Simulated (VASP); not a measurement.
Wanted: the native input for a VASP 6.6.1 run.

* Task: single point
* Functional: r2SCAN
* Potentials or basis: VASP PAW PBE potentials, release 64 (Tl_d)
* Cutoff: 520 eV
* k mesh: 10 × 10 × 10
* Occupations: fermi-dirac, width 0.05 eV
* Spin: no spin polarisation
* Dipole correction: no
* Further INCAR settings: ALGO = Normal; EDIFF = 1e-06; NBANDS = 12

Tl:

```xyz
1
Lattice="-1.9224 1.9224 1.9224 1.9224 -1.9224 1.9224 1.9224 1.9224 -1.9224" Properties=species:S:1:pos:R:3 pbc="T T T"
Tl    0.0000    0.0000    0.0000
```

This isn't the form of Tl at room conditions, which is hcp.

One way to write it, as run:

POSCAR

```
Tl
1.0
   -1.9224459180      1.9224459180      1.9224459180
    1.9224459180     -1.9224459180      1.9224459180
    1.9224459180      1.9224459180     -1.9224459180
Tl
1
Direct
    0.0000000000      0.0000000000      0.0000000000
```

INCAR.step1

```
PREC = Accurate ; ENCUT = 520
ISMEAR = -1 ; SIGMA = 0.05
LREAL = False ; LASPH = True
NELM = 80 ; NBANDS = 12
GGA = PE ; ALGO = Normal
EDIFF = 1E-4 ; LWAVE = True
LCHARG = False
```

INCAR.step2

```
PREC = Accurate ; ENCUT = 520
EDIFF = 1E-6 ; ISMEAR = -1
SIGMA = 0.05 ; LREAL = False
LASPH = True ; NELM = 80
ALGO = Normal ; ISIF = 2
LWAVE = False ; LCHARG = False
METAGGA = R2SCAN ; LMIXTAU = True
NBANDS = 12 ; ISTART = 1
```

KPOINTS

```
Automatic mesh
0
Gamma
  10 10 10
```

Potentials or basis: VASP PAW PBE potentials, release 64 (Tl_d).

The run is started by

```bash
$ cat potpaw_PBE.64/Tl_d/POTCAR > POTCAR
$ cp INCAR.step1 INCAR
$ mpirun -np 1 vasp_std > vasp.out
$ cp INCAR.step2 INCAR
$ mpirun -np 1 vasp_std > vasp.out
```

It gave:

```json
{"Pressure": "2.0 GPa", "Band gap on the k mesh": "zero (an odd number of electrons rules out a gap without spin polarisation)"}
```

Caveat: the PAW data sets were made with another functional, which shifts forces and pressure a little; spin-orbit coupling is left out, which moves the levels of the heavy elements.

It took 36 s on 1 thread of Intel(R) Xeon(R) 6975P-C (Granite Rapids) (shared host), peak memory 0.16 GiB.
